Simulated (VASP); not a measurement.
Write the native input for VASP 6.6.1 that does the following.

- Task: single point
- Functional: PBE
- Potentials or basis: VASP PAW PBE potentials, release 64 (Ge_d)
- Cutoff: 500 eV
- k mesh: 17 × 17 × 15
- Occupations: fermi-dirac, width 0.1 eV
- Spin: no spin polarisation
- Dipole correction: no
- Further INCAR settings: ALGO = Normal; EDIFF = 1e-06; NBANDS = 13

The structure of Ge lies in POSCAR:

```
Ge
1.0
    2.4040277781      0.0000000000      0.0000000000
   -1.2020138890      2.0819491272      0.0000000000
    0.0000000000      0.0000000000      2.2469679980
Ge
1
Direct
    0.0000000000      0.0000000000      0.0000000000
```

This isn't the form of Ge at room conditions, which is diamond.

These files were run (other wordings do the same):

INCAR

```
ALGO = Normal ; EDIFF = 1E-6
ENCUT = 500 ; GGA = PE
GGA_COMPAT = False ; ISIF = 2
ISMEAR = -1 ; LASPH = True
LCHARG = False ; LREAL = False
LWAVE = False ; NBANDS = 13
NELM = 120 ; PREC = Accurate
SIGMA = 0.1
```

KPOINTS

```
k-points
0
Gamma
  17 17 15
```

Potentials or basis: VASP PAW PBE potentials, release 64 (Ge_d).

The run is started by

```console
$ cat potpaw_PBE.64/Ge_d/POTCAR > POTCAR
$ mpirun -np 1 vasp_std > vasp.out
```

Results of the run:

- Pressure: 126.5 GPa
- Band gap on the k mesh: zero (bands 7 and 8 overlap by 15.17 eV)

Caveat: the cell stands under pressure.

It took 20 s on 1 thread of Intel Xeon 8481C (shared host), peak memory 0.14 GiB.
